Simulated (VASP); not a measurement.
# SrGa3 in VASP: settings compared

SrGa3 is run at these levels: PBEsol, PBE; tasks: single point.

Everything below comes from runs of VASP 6.6.1. Logs are shortened: lines on timing, memory, paths and dates and some standing lists are left out, and cuts for length are marked.

## Step 1: The cell of the first run

The structure is cubic, space group Pm-3m (No. 221). Conventional cell: a = 4.528 Å, b = 4.528 Å, c = 4.528 Å, α = 90.00°, β = 90.00°, γ = 90.00°. Within 4.2 Å of Sr (site symmetry m-3m) lie 12 Ga at 3.20 Å. Within 4.2 Å of Ga (site symmetry 4/mmm) lie 4 Sr at 3.20 Å and 8 Ga at 3.20 Å.

## Step 2: Single point, PBEsol

Contents of INCAR:

```
SYSTEM = SrGa3
PREC = Accurate
ENCUT = 520
EDIFF = 1E-7
ISMEAR = 0
SIGMA = 0.05
LREAL = .False.
LASPH = .True.
NELM = 80
ALGO = Normal
ISIF = 2
LWAVE = .False.
LCHARG = .True.
GGA = PS
LELF = .True.
LVHAR = .True.
NBANDS = 32
```

Contents of KPOINTS:

```
Automatic mesh
0
Gamma
  8 8 8
  0 0 0
```

Contents of POSCAR:

```
SrGa3
1.0
    4.5284779453      0.0000000000      0.0000000000
    0.0000000000      4.5284779453      0.0000000000
    0.0000000000      0.0000000000      4.5284779453
Sr Ga
1 3
Direct
    0.0000000000      0.0000000000      0.0000000000
    0.0000000000      0.5000000000      0.5000000000
    0.5000000000      0.5000000000      0.0000000000
    0.5000000000      0.0000000000      0.5000000000
```

Potentials or basis: VASP PAW PBE potentials, release 64 (Sr_sv, Ga_d).

Run with:

```bash
cat potpaw_PBE.64/Sr_sv/POTCAR potpaw_PBE.64/Ga_d/POTCAR > POTCAR
mpirun -np 1 vasp_std > vasp.out
```

OUTCAR:

```text
SYSTEM = SrGa3
   PREC = Accurate
   ENCUT = 520
   EDIFF = 1E-7
   ISMEAR = 0
   LREAL = .False.
   LASPH = .True.
   NELM = 80
   ISIF = 2
   GGA = PS

 ion  position               nearest neighbor table
   1  0.000  0.000  0.000-   2 3.20   3 3.20   4 3.20   2 3.20   4 3.20   2 3.20   3 3.20   2 3.20
                             3 3.20   4 3.20   4 3.20   3 3.20
   2  0.000  0.500  0.500-   1 3.20   1 3.20   1 3.20   1 3.20
   3  0.500  0.500  0.000-   1 3.20   1 3.20   1 3.20   1 3.20
   4  0.500  0.000  0.500-   1 3.20   1 3.20   1 3.20   1 3.20

  LATTYP: Found a simple cubic cell.
 ALAT       =     4.5284779453

  Lattice vectors:

 A1 = (   4.5284779453,   0.0000000000,   0.0000000000)
 A2 = (   0.0000000000,   4.5284779453,   0.0000000000)
 A3 = (   0.0000000000,   0.0000000000,   4.5284779453)

Analysis of symmetry for initial positions (statically):
=====================================================================
 Subroutine PRICEL returns:
 Original cell was already a primitive cell.

 Routine SETGRP: Setting up the symmetry group for a
 simple cubic supercell.

 Subroutine GETGRP returns: Found 48 space group operations
 (whereof 48 operations were pure point group operations)
 out of a pool of 48 trial point group operations.

The static configuration has the point symmetry O_h .

Analysis of symmetry for dynamics (positions and initial velocities):
=====================================================================
 Subroutine PRICEL returns:
 Original cell was already a primitive cell.

 Routine SETGRP: Setting up the symmetry group for a
 simple cubic supercell.

 Subroutine GETGRP returns: Found 48 space group operations
 (whereof 48 operations were pure point group operations)
 out of a pool of 48 trial point group operations.

The dynamic configuration has the point symmetry O_h .

 Subroutine INISYM returns: Found 48 space group operations
 (whereof 48 operations are pure point group operations),
 and found     1 'primitive' translations

----------------------------------------------------------------------------------------

                                     Primitive cell

  volume of cell :      92.8660

  direct lattice vectors                    reciprocal lattice vectors
     4.528477945  0.000000000  0.000000000     0.220824748  0.000000000  0.000000000
     0.000000000  4.528477945  0.000000000     0.000000000  0.220824748  0.000000000
     0.000000000  0.000000000  4.528477945     0.000000000  0.000000000  0.220824748

  length of vectors
[... 84 lines left out ...]
   ENCUT  =  520.0 eV  38.22 Ry    6.18 a.u.   8.42  8.42  8.42*2*pi/ulx,y,z
   NELM   =     80;   NELMIN=  2; NELMDL= -5     # of ELM steps
   EDIFF  = 0.1E-06   stopping-criterion for ELM
   LREAL  =      F    real-space projection
   EDIFFG = 0.1E-05   stopping-criterion for IOM
   NSW    =      0    number of steps for IOM
   IBRION =     -1    ionic relax: 0-MD 1-quasi-New 2-CG
   NFREE  =      0    steps in history (QN), initial steepest desc. (CG)
   ISIF   =      2    stress and relaxation
   ISYM   =      2    0-nonsym 1-usesym 2-fastsym
   POTIM  = 0.5000    time-step for ionic-motion
   TEBEG  =    0.0;   TEEND  =   0.0 temperature during run
   PSTRESS=    0.0 pullay stress
   NELECT =      49.0000    total number of electrons
   NUPDOWN=      -1.0000    fix difference up-down
   EMIN   =  10.00;   EMAX   =-10.00  energy-range for DOS
   EFERMI =   0.00;   METHOD = LEGACY
   ISMEAR =     0;   SIGMA  =   0.05  broadening in eV -4-tet -1-fermi 0-gaus
   EFERMI_NEDOS =   21; number of points for ismear=-14 and -15
   IALGO  =     38    algorithm
   IMIX   =      4    mixing-type and parameters
     AMIX     =   0.40;   BMIX     =  1.00
     AMIX_MAG =   1.60;   BMIX_MAG =  1.00
  volume/ion in A,a.u.               =      23.22       156.67
  Fermi-wavevector in a.u.,A,eV,Ry     =   1.322882  2.499885 23.810441  1.750018
  Thomas-Fermi vector in A             =   2.452531
   LORBIT       =      0    0 simple, 1 ext, 2 COOP (PROOUT), +10 PAW based schemes
   GGA     = PS    functional components
   LHFCALC =     F    Hartree Fock is set to
   AEXX    =    0.0000 exact exchange contribution
   IVDW    =     0    specifies the selected vdW correction
   LEPSILON=     F    determine dielectric tensor
   LRPA    =     F    only Hartree local field effects (RPA)
 non-spin polarized calculation
 Gauss-broadening in eV      SIGMA  =   0.05
  energy-cutoff  :      520.00
  volume of cell :       92.87
 maximum number of plane-waves:      2522
 NGX is ok and might be reduce to    36
   NGX = 17   NGY = 17   NGZ = 17

 number of electron      49.0000050 magnetization

 Free energy of the ion-electron system (eV)
  ---------------------------------------------------
  ext. energy  EPLUGINS =         0.00000000
  ---------------------------------------------------
  free energy    TOTEN  =       -12.70513052 eV

  energy without entropy =      -12.70221305  energy(sigma->0) =      -12.70367179

 E-fermi :   3.8906     XC(G=0): -10.2919

 val. band max:        3.8860551176   @ k =   0.5000   0.3750   0.1250
 cond. band min:       3.8969421183   @ k =   0.5000   0.5000   0.1250
 fundamental gap:      0.0108870007
 Fermi energy:         3.8906328108

 k-point     1 :       0.0000    0.0000    0.0000
  band No.  band energies     occupation
      1     -30.6755      2.00000
      2     -12.8222      2.00000
      3     -12.8222      2.00000
      4     -12.8222      2.00000
      5     -10.7673      2.00000
      6     -10.7673      2.00000
[... 829 lines left out ...]
     31       9.2007      0.00000
     32      10.1312      0.00000

 [... further k-points ...]
[... 5 lines left out ...]
  --------------------------------------------------------------------------------------
  -------------------------------------------------------------------------------------
  Total       -1.4872952     -1.4872952     -1.4872952     -0.0000000     -0.0000000      0.0000000
  in kB      -25.6596645    -25.6596645    -25.6596645     -0.0000000     -0.0000000      0.0000000
  external PRESSURE =     -25.6596645 kB  Pullay stress =       0.0000000 kB

 VOLUME and BASIS-vectors are now :
 -----------------------------------------------------------------------------
  energy-cutoff  :      520.00
  volume of cell :       92.87
      direct lattice vectors                 reciprocal lattice vectors
     4.528477945  0.000000000  0.000000000     0.220824748  0.000000000  0.000000000
     0.000000000  4.528477945  0.000000000     0.000000000  0.220824748  0.000000000
     0.000000000  0.000000000  4.528477945     0.000000000  0.000000000  0.220824748

 POSITION                                       TOTAL-FORCE (eV/Angst)
 -----------------------------------------------------------------------------------
      0.00000      0.00000      0.00000         0.000000      0.000000      0.000000
      0.00000      2.26424      2.26424         0.000000      0.000000      0.000000
      2.26424      2.26424      0.00000         0.000000      0.000000      0.000000
      2.26424      0.00000      2.26424         0.000000      0.000000      0.000000
 -----------------------------------------------------------------------------------
    total drift:                                0.000000      0.000000      0.000000

  FREE ENERGIE OF THE ION-ELECTRON SYSTEM (eV)
  ---------------------------------------------------
  free  energy   TOTEN  =       -12.7051305238 eV

  energy  without entropy=      -12.7022130539  energy(sigma->0) =      -12.70367179
```

OSZICAR:

```text
N       E                     dE             d eps       ncg     rms          rms(c)
DAV:   1     0.395026262196E+03    0.39503E+03   -0.23710E+04  2344   0.248E+03
DAV:   2     0.364472405021E+02   -0.35858E+03   -0.34244E+03  2328   0.551E+02
DAV:   3    -0.108439426857E+02   -0.47291E+02   -0.46260E+02  2672   0.154E+02
DAV:   4    -0.129014247234E+02   -0.20575E+01   -0.20464E+01  3456   0.302E+01
DAV:   5    -0.129747791974E+02   -0.73354E-01   -0.73294E-01  3152   0.453E+00    0.247E+01
DAV:   6    -0.127404168578E+02    0.23436E+00   -0.50909E-01  2992   0.766E+00    0.130E+01
DAV:   7    -0.127089362190E+02    0.31481E-01   -0.16789E-01  3464   0.304E+00    0.952E-01
DAV:   8    -0.127052609924E+02    0.36752E-02   -0.25295E-02  2824   0.182E+00    0.328E-01
DAV:   9    -0.127051123316E+02    0.14866E-03   -0.40768E-03  3392   0.348E-01    0.114E-01
DAV:  10    -0.127051206208E+02   -0.82891E-05   -0.33177E-04  3024   0.109E-01    0.589E-02
DAV:  11    -0.127051307676E+02   -0.10147E-04   -0.52985E-05  3344   0.365E-02    0.386E-02
DAV:  12    -0.127051314175E+02   -0.64994E-06   -0.63906E-06  2784   0.183E-02    0.221E-02
DAV:  13    -0.127051306084E+02    0.80908E-06   -0.21696E-06  2896   0.957E-03    0.442E-03
DAV:  14    -0.127051305238E+02    0.84651E-07   -0.22148E-07  2184   0.280E-03
   1 F= -.12705131E+02 E0= -.12703672E+02  d E =-.291747E-02
```

Wall time 41 s (1 thread of Intel Xeon 6975P-C (Granite Rapids), shared host); peak memory 0.25 GiB.

Results:

| Item | Value |
| --- | --- |
| Free energy | -12.7051 eV |
| Pressure | -2.6 GPa |

Levels at points of the mesh, in eV from the Fermi level:
```
           k point  band 21  band 22  band 23  band 24  band 25  band 26  band 27  band 28  band 29  band 30
(0.00, 0.00, 0.00)    -3.27    -3.27    -0.88    -0.88    -0.88     3.69     3.88     3.88     3.88     3.97
(0.50, 0.00, 0.00)    -6.54    -2.37    -0.77    -0.77    -0.19     1.85     1.85     2.40     2.68     4.31
(0.50, 0.50, 0.00)    -5.33    -5.33    -2.83     0.50     0.50     1.31     1.91     2.64     2.64     4.62
(0.50, 0.50, 0.50)    -5.21    -5.21    -3.05    -1.42    -1.42    -1.42     3.58     5.66     5.66     6.61
```

Caveat: the PAW data sets were made with another functional, which shifts forces and pressure a little.

## Step 3: Single point, PBE (atom 3 (Ga) moved 0.05 Å along y)

Contents of INCAR:

```
  PREC = Accurate
  ENCUT = 520
  EDIFF = 1E-6
  ISMEAR = 0
  SIGMA = 0.05
  LREAL = False
  LASPH = True
  NELM = 60
  ALGO = Fast
  ISIF = 2
  LWAVE = False
  LCHARG = False
  GGA = PE
  NBANDS = 32
```

Contents of KPOINTS:

```
regular mesh
0
Gamma
  8 8 8
```

POSCAR: that of step 2 with these lines changed.

```diff
@@ -10,3 +10,3 @@
     0.0000000000      0.5000000000      0.5000000000
-    0.5000000000      0.5000000000      0.0000000000
+    0.5000000000      0.5110412374      0.0000000000
     0.5000000000      0.0000000000      0.5000000000
```

Potentials or basis: VASP PAW PBE potentials, release 64 (Sr_sv, Ga_d).

Run with:

```bash
cat potpaw_PBE.64/Sr_sv/POTCAR potpaw_PBE.64/Ga_d/POTCAR > POTCAR
mpirun -np 1 vasp_std > vasp.out
```

Run time: 16 min. Hardware: 1 thread of Oxide Virtual Turin-like, shared host; peak memory 0.41 GiB.

It converged, with:

| Item | Value |
| --- | --- |
| Free energy | -11.1815 eV |
| Pressure | 0.1 GPa |
| Largest force | 0.135 eV/Å |

Forces in eV/Å, atoms in the order of the input:
```
Sr   0.000  0.135  0.000
Ga   0.000 -0.008  0.000
Ga   0.000 -0.124  0.000
Ga   0.000 -0.003  0.000
```

Levels at points of the mesh, in eV from the Fermi level:
```tsv
k point	band 22	band 23	band 24	band 25	band 26	band 27
(0.00, 0.00, 0.00)	-3.27	-0.89	-0.89	-0.88	3.70	3.82
(0.50, 0.00, 0.00)	-2.38	-0.77	-0.77	-0.19	1.84	1.84
(0.00, 0.50, 0.00)	-2.38	-0.77	-0.77	-0.19	1.83	1.84
(0.00, 0.00, 0.50)	-2.38	-0.77	-0.77	-0.20	1.83	1.85
(0.50, 0.50, 0.00)	-5.34	-2.82	0.49	0.50	1.31	1.92
(0.00, 0.50, 0.50)	-5.35	-2.82	0.50	0.50	1.31	1.91
(0.50, 0.00, 0.50)	-5.35	-2.82	0.50	0.50	1.31	1.91
(0.50, 0.50, 0.50)	-5.22	-3.04	-1.44	-1.44	-1.43	3.63
```

Caveat: the cell differs from its parent crystal (atom 3 (Ga) moved 0.05 Å along y).
